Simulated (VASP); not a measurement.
# Mn: single point with RPBE

The system is Mn.

```xyz
3
Lattice="3.7698 0.0000 0.0000 -1.8849 3.2648 0.0000 0.0000 0.0000 2.3630" Properties=species:S:1:pos:R:3 pbc="T T T"
Mn    1.8849    3.2648    0.0000
Mn    0.0000    2.1765    1.1815
Mn    1.8849    1.0883    1.1815
```

This cell differs from its parent crystal: volume scaled by 0.88.

```yaml
Program: VASP 6.6.1
Task: single point
Functional: RPBE
Potentials_or_basis: VASP PAW PBE potentials, release 64 (Mn_pv)
Cutoff: 520 eV
k_mesh: 10 × 10 × 14
Occupations: fermi-dirac, width 0.1 eV
Spin: no spin polarisation
Dipole_correction: no
Further_INCAR_settings: ALGO = Normal; EDIFF = 1e-06; NBANDS = 26
```

- Pressure: 43.8 GPa

Stress tensor (GPa, compression positive):
```
44.83  0.00  0.00
 0.00 44.83  0.00
 0.00  0.00 41.82
```

Levels at points of the mesh, in eV from the Fermi level:
```csv
k point,band 16,band 17,band 18,band 19,band 20,band 21,band 22,band 23
"(0.00, 0.00, 0.00)",-1.93,-1.30,-0.65,-0.65,-0.12,-0.12,0.00,0.00
"(0.50, 0.00, 0.00)",-1.79,-1.30,-1.11,0.07,0.16,1.39,1.46,1.62
"(0.00, 0.00, 0.50)",-0.79,-0.79,-0.75,-0.75,1.60,1.60,2.04,2.04
"(0.50, 0.00, 0.50)",-1.60,-0.79,-0.75,0.11,0.48,1.29,1.77,2.01
```

It took 47 s on 1 thread of Intel Xeon 6975P-C, with other jobs on the host, peak memory 0.18 GiB.

Caveat: the PAW data sets were made with another functional, which shifts forces and pressure a little; the run has no spin polarisation. Spin polarisation is off, so any magnetic state and its effect on volume and gap are missing.
